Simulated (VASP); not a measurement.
## MoWS4 (an interface model): single point with PBEsol+D3(BJ)

The system is MoWS4 (an interface model).

```xyz
6
Lattice="3.1204 0.0000 0.0000 -1.5602 2.7023 0.0000 0.0000 0.0000 24.4600" Properties=species:S:1:pos:R:3 pbc="T T T"
S     1.5602    0.9008    7.7175
S     1.5602    0.9008   10.8377
S     0.0000    0.0000   13.6011
S     0.0000    0.0000   16.7436
Mo    0.0000    1.8015    9.2805
W     0.0000    1.8015   15.1696
```

```
Program             : VASP 6.6.1
Task                : single point
Functional          : PBEsol
Dispersion          : D3(BJ)
Potentials or basis : VASP PAW PBE potentials, release 64 (S, Mo_sv, W_sv)
Cutoff              : 400 eV
k mesh              : 12 × 12 × 1
Occupations         : gaussian, width 0.04 eV
Spin                : no spin polarisation
```

```yaml
Largest_force: 0.022 eV/Å
Band_gap_on_the_k_mesh: 1.17 eV (least direct gap 1.68 eV)
Dispersion_energy_per_atom: -0.325 eV
```

Forces on the atoms (eV/Å):
```
S    0.000  0.000 -0.004
S    0.000  0.000 -0.004
S    0.000  0.000 -0.014
S    0.000  0.000  0.022
Mo   0.000  0.000  0.001
W    0.000  0.000 -0.001
```

Levels at points of the mesh, in eV from the valence-band top:
```
           k point  band 24  band 25  band 26  band 27  band 28  band 29
(0.00, 0.00, 0.00)    -2.05    -1.03     0.00     2.19     2.19     2.44
(0.50, 0.00, 0.00)    -1.58    -1.52    -1.26     1.77     2.26     2.60
```

It took 3.7 min on 1 thread of Intel(R) Xeon(R) Processor (Emerald Rapids), with other jobs on the host, peak memory 0.29 GiB.

Caveat: the PAW data sets were made with another functional, which shifts forces and pressure a little; spin-orbit coupling is left out, which moves the levels of the heavy elements.
